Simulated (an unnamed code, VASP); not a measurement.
This is a calculation of RbMgSbO3 for VASP 6.6.1.

INCAR

```
SYSTEM = RbMgSbO3
  PREC = Accurate
  ENCUT = 840
  EDIFF = 1E-6
  ISMEAR = -1
  SIGMA = 0.05
  LREAL = .False.
  LASPH = .True.
  NELM = 120
  ALGO = Normal
  ISIF = 2
  LWAVE = .False.
  LCHARG = .False.
  GGA = PE
  NBANDS = 35
  GGA_COMPAT = .False.
```

The input KPOINTS:

```
regular mesh
0
Gamma
  6 6 6
  0 0 0
```

Contents of POSCAR:

```
RbMgSbO3
1.0
    3.1430084492      1.8146167742      3.7695942655
   -3.1430084492      1.8146167742      3.7695942655
    0.0000000000     -3.6292335484      3.7695942655
Sb Rb Mg O
1 1 1 3
Direct
    0.5701276200      0.5701276200      0.5701276200
    0.8952780900      0.8952780900      0.8952780900
    0.3185392300      0.3185392300      0.3185392300
    0.4946454750      0.9672602300      0.4946454750
    0.9672602300      0.4946454750      0.4946454750
    0.4946454750      0.4946454750      0.9672602300
```

Potentials or basis: VASP PAW PBE potentials, release 64 (Sb_d_GW, Rb_sv, Mg_sv, O).

Command:

```bash
$ cat potpaw_PBE.64/Sb_d_GW/POTCAR potpaw_PBE.64/Rb_sv/POTCAR potpaw_PBE.64/Mg_sv/POTCAR potpaw_PBE.64/O/POTCAR > POTCAR
$ mpirun -np 1 vasp_std > vasp.out
```

**Question.** Set up the same calculation for the unnamed code. Potentials there: unnamed-code PAW.

**Answer.** As run (the cutoff follows the program's own potentials):

File input.yaml:

```yaml
crystal:
  lattice:
    - [3.1430084492, 1.8146167742, 3.7695942655]
    - [-3.1430084492, 1.8146167742, 3.7695942655]
    - [0.0, -3.6292335484, 3.7695942655]
  atoms:
    - { symbol: Sb, position: [0.57012762, 0.57012762, 0.57012762] }
    - { symbol: Rb, position: [0.89527809, 0.89527809, 0.89527809] }
    - { symbol: Mg, position: [0.31853923, 0.31853923, 0.31853923] }
    - { symbol: O, position: [0.494645475, 0.96726023, 0.494645475] }
    - { symbol: O, position: [0.96726023, 0.494645475, 0.494645475] }
    - { symbol: O, position: [0.494645475, 0.494645475, 0.96726023] }
hamiltonian:
  xc: pbe
  pseudopotentials: { kind: paw }
kpoints:
  mp_grid: { grid: [6, 6, 6] }
scf:
  occupations: { method: fermi_dirac, width: 0.05 }
output:
  forces: true
  stress: true
  eigenvalues: true
```

Potentials or basis: unnamed-code PAW.

Run with:

```console
$ dft run input.yaml --threads 2 --pin off --max-ram 5120MiB --backend cpu --events-out ev --progress --plain --runs-dir out
```

Both were run:

|  | VASP | unnamed code | unnamed code less VASP |
| --- | --- | --- | --- |
| gap on the k mesh at the Fermi level (eV) | 2.82 | 2.82 | -0.003 |
| least direct gap on the mesh (eV) | 2.84 | 2.85 | +0.003 |
| pressure (GPa) | 0.9 | 0.8 | -0.10 |
| traceless stress, the component that is largest in VASP (GPa) | 1.35 | 1.47 | +0.120 |
| rms of the force components (eV/Å) | 0.022 | 0.041 | +0.0188 |

Atom by atom the forces differ by 0.020 eV/Å (rms over components).

Neither program's run includes spin-orbit coupling.

Cost of the runs:

- unnamed code: 7.4 s of wall time on 2 threads of an Arm Neoverse V1, started by `dft run input.yaml --threads 2 --pin off --max-ram 5120MiB --backend cpu --events-out ev --progress --plain --runs-dir out`.

Each time is that of a single run on a host shared with other jobs, which can slow it. A time includes anything else that the run computed. The unnamed code was a development build. These times show the scale of the cost.
